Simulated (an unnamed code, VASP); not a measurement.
Ta4O in VASP and in the unnamed code

```
Ta O
1.0
     2.96957   -4.66596    0.00000
     2.96957    4.66596    0.00000
    -0.62235    0.00000    2.83732
Ta O
4 1
Direct
  0.25481 0.74519 0.00000
  0.78070 0.78070 0.59676
  0.74519 0.25481 0.00000
  0.21930 0.21930 0.40324
  0.50000 0.50000 0.00000
```

Change from the starting cell: the structure that the rattled cell fell into.

Alike in both runs: task single point; functional PBE; k mesh 4 × 4 × 6; occupations gaussian, width 0.1 eV; collinear spin.

|  | VASP | unnamed code |
| --- | --- | --- |
| version | VASP 6.6.1 | unnamed code |
| potentials or method | VASP PAW PBE potentials, release 64 (Ta_pv, O) | scalar-relativistic, plane waves, PAW |
| plane-wave cutoff (eV) | 520 | 420 |
| valence electrons in the cell | 50 | 58 |

The unnamed code gave:

- gap on the k mesh at the Fermi level (eV): none
- pressure (GPa): 0.0
- traceless stress, the component that is largest in VASP (GPa): 0.27
- rms of the force components (eV/Å): 0.019
- net moment per atom (μB): 0.00

Q: Which values does VASP return?

A: gap on the k mesh at the Fermi level (eV): none; pressure (GPa): 0.3; traceless stress, the component that is largest in VASP (GPa): 0.29; rms of the force components (eV/Å): 0.019; net moment per atom (μB): 0.00.

Atom by atom the forces differ by 0.021 eV/Å (rms over components). A gap of «none» marks a metal or a gap that the smearing closes. The functional is the same, so the differences come from potentials, cutoffs and numerics. VASP's potentials hold 50 valence electrons a cell and the unnamed code's 58, so a difference there can come from the potentials and not from the codes. The unnamed code's warnings: seeded moment not kept.

The k mesh is coarse, so the values compare programs but aren't converged. Neither program's run includes spin-orbit coupling.

Cost of the runs:

- unnamed code: 8.6 s of wall time on 1 thread of an AMD EPYC 9R45 (Zen 5), started by `dft run input.yaml --threads 1 --pin off --max-ram 2560MiB --backend cpu --events-out ev --progress --plain --runs-dir out`.

Each time is that of a single run on a shared host, so it is rough. A time includes anything else that the run computed. The unnamed code was a development build. These times show the scale of the cost.
